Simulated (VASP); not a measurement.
Pt, 1 atom in the cell. Symmetry: Fm-3m, No. 225, cubic system. The conventional cell has a = 3.894 Å, b = 3.894 Å, c = 3.894 Å, α = 90.00°, β = 90.00°, γ = 90.00°. Within 3.6 Å of Pt (site symmetry m-3m) lie 12 Pt at 2.75 Å. 

```yaml
Program: VASP 6.6.1
Task: single point
Functional: LDA
Potentials_or_basis: VASP PAW LDA potentials, release 64 (Pt)
Cutoff: 500 eV
k_mesh: 17 × 17 × 17
Occupations: fermi-dirac, width 0.05 eV
Spin: no spin polarisation
Dipole_correction: no
Further_INCAR_settings: ALGO = Normal; EDIFF = 1e-06; NBANDS = 11
```

Potentials or basis: VASP PAW LDA potentials, release 64 (Pt).

The run is started by

```bash
$ cat potpaw_LDA.64/Pt/POTCAR > POTCAR
$ mpirun -np 1 vasp_std > vasp.out
```

Hardware: 1 thread of Intel Xeon 8481C, on a shared host.

**Question.** Estimate the wall time of this run.

**Answer.** It took 16 s on 1 thread of Intel Xeon 8481C, on a shared host, peak memory 0.14 GiB. Counts: scf iterations 11, k points 165.
